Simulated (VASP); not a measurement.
Wanted: the native input for a VASP 6.6.1 run.

| Quantity | Value |
| --- | --- |
| Task | single point |
| Functional | LDA |
| Potentials or basis | VASP PAW LDA potentials, release 64 (Si, O) |
| Cutoff | 600 eV |
| k mesh | 6 × 4 × 6 |
| Occupations | gaussian, width 0.05 eV |
| Spin | no spin polarisation |
| Dipole correction | no |
| Further INCAR settings | ALGO = Normal; EDIFF = 1e-06; NBANDS = 44 |

The structure of SiO2 lies in POSCAR:

```
SiO2
1.0
    4.0465328267      0.0000000000      0.0000000000
    0.0000000000      4.9993496068      0.0000000000
    0.0000000000      0.0000000000      4.4623681288
Si O
4 8
Direct
    0.5000000000      0.3477316206      0.7500000000
    0.0000000000      0.1522683794      0.2500000000
    0.5000000000      0.6522683794      0.2500000000
    0.0000000000      0.8477316206      0.7500000000
    0.2682167157      0.6171581592      0.5804177718
    0.7682167157      0.8828418408      0.4195822282
    0.2317832843      0.8828418408      0.0804177718
    0.7317832843      0.6171581592      0.9195822282
    0.2682167157      0.3828418408      0.0804177718
    0.7682167157      0.1171581592      0.9195822282
    0.2317832843      0.1171581592      0.5804177718
    0.7317832843      0.3828418408      0.4195822282
```

One way to write it, as run:

INCAR

```
SYSTEM = SiO2
PREC = Accurate ; ENCUT = 600
EDIFF = 1E-6 ; ISMEAR = 0
SIGMA = 0.05 ; LREAL = .FALSE.
LASPH = .TRUE. ; NELM = 120
ALGO = Normal ; ISIF = 2
LWAVE = .FALSE. ; LCHARG = .FALSE.
NBANDS = 44 ; GGA_COMPAT = .FALSE.
```

KPOINTS

```
Automatic mesh
0
G
  6 4 6
  0 0 0
```

Potentials or basis: VASP PAW LDA potentials, release 64 (Si, O).

Command:

```console
$ cat potpaw_LDA.64/Si/POTCAR potpaw_LDA.64/O/POTCAR > POTCAR
$ mpirun -np 1 vasp_std > vasp.out
```

It gave:

The pressure is 0.6 GPa, the largest force is 0.035 eV/Å and the band gap on the k mesh is 6.10 eV.

Run time: 2.7 min on 1 thread of Oxide Virtual Turin-like Processor, on a shared host, peak memory 0.24 GiB.
